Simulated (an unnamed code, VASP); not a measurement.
## SnO2 in VASP and in the unnamed code

```xyz
6
Lattice="4.7201 0.0000 0.0000 0.0000 4.7206 0.0000 0.0000 0.0000 3.1888" Properties=species:S:1:pos:R:3 pbc="T T T"
Sn    2.3498    2.3485    1.5944
Sn    0.0103   -0.0118    0.0000
O     1.5967    1.2990    0.0000
O     4.0324    1.1491    1.5944
O     0.7633    3.6593    1.5944
O     3.0477    3.5095    0.0000
```

Change from the starting cell: mode 4 frozen in at +0.269 Å and mode 7 at -0.058 Å (largest displacements).

Alike in both runs: task single point; functional LDA; k mesh 6 × 6 × 8; occupations gaussian, width 0.05 eV; no spin polarisation.

```csv
,VASP,unnamed code
version,VASP 6.6.1,unnamed code
potentials or method,"VASP PAW LDA potentials, release 64 (Sn_d, O)","scalar-relativistic, plane waves, PAW"
plane-wave cutoff (eV),520,520
valence electrons in the cell,52,52
```

|  | VASP | unnamed code | unnamed code less VASP |
| --- | --- | --- | --- |
| gap on the k mesh at the Fermi level (eV) | 1.47 | 1.45 | -0.017 |
| least direct gap on the mesh (eV) | 1.57 | 1.56 | -0.012 |
| pressure (GPa) | -2.2 | -3.4 | -1.27 |
| traceless stress, the component that is largest in VASP (GPa) | -1.49 | -1.37 | +0.119 |
| rms of the force components (eV/Å) | 0.261 | 0.269 | +0.0075 |

The unnamed code warns that its potentials were made for another functional, while VASP's fit it. LDA's correlation is that of Perdew and Zunger in VASP and of Perdew and Wang (1992) in the unnamed code. Atom by atom the forces differ by 0.015 eV/Å (rms over components). The unnamed code's warnings: structure snapped to symmetry.

Time and hardware:

|  | VASP | unnamed code |
| --- | --- | --- |
| wall time | not given | 10 s |
| run on | 1 core | 2 threads |
| processor | Intel Xeon 6975P-C | Intel Xeon Platinum 8375C (Ice Lake) |
| launch command | `mpirun -np 1 vasp_std > vasp.out` | `dft run input.yaml --threads 2 --pin off --max-ram 4096MiB --backend cpu --events-out ev --progress --plain --runs-dir out` |

Each run was timed once on a host shared with other jobs, which can slow it. A run may also have computed things that aren't shown. The unnamed code was a development build. These times show the scale of the cost.
